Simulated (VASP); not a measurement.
Input of a VASP 6.6.1 run:

File INCAR:

```
SYSTEM = AlGaN2
ALGO = Normal
EDIFF = 1E-6
ENCUT = 600
GGA = CA
GGA_COMPAT = .False.
ISIF = 2
ISMEAR = 0
LASPH = .True.
LCHARG = .False.
LREAL = .False.
LWAVE = .False.
NBANDS = 21
NELM = 120
PREC = Accurate
SIGMA = 0.05
```

KPOINTS

```
k-points
0
Gamma
  8 8 6
  0 0 0
```

Contents of POSCAR:

```
AlGaN2
1.0
    3.1408770487      0.0000000000      0.0000000000
    0.0000000000      3.1408770487      0.0000000000
    0.0000000000      0.0000000000      4.4238379400
Al Ga N
1 1 2
Direct
    0.5000000000      0.5000000000      0.5000000000
    0.0000000000      0.0000000000      0.0000000000
    0.5000000000      0.0000000000      0.7586091357
    0.0000000000      0.5000000000      0.2413908643
```

Potentials or basis: VASP PAW LDA potentials, release 64 (Al, Ga_d, N).

The run is started by

```sh
$ cat potpaw_LDA.64/Al/POTCAR potpaw_LDA.64/Ga_d/POTCAR potpaw_LDA.64/N/POTCAR > POTCAR
$ mpirun -np 1 vasp_std > vasp.out
```

Question: What does it give for the pressure?

Answer: -3.1 GPa.

Question: What does it give for the band gap on the k mesh?

Answer: 2.87 eV.

Question: What does it give for the largest force?

Answer: 2.025 eV/Å.

Stress tensor (GPa, compression positive):
```
-2.91  0.00  0.00
 0.00 -2.91  0.00
 0.00  0.00 -3.38
```

Caveat: the cell stands under tension; forces of over 1 eV/Å act on the atoms, so gaps and moduli don't describe the material at rest. A k mesh can miss the band edges.

Timing: the LDA single point behind this (4 atoms in its input) took 36 s on one MPI rank of Intel Xeon 8481C. The host was shared with other jobs.
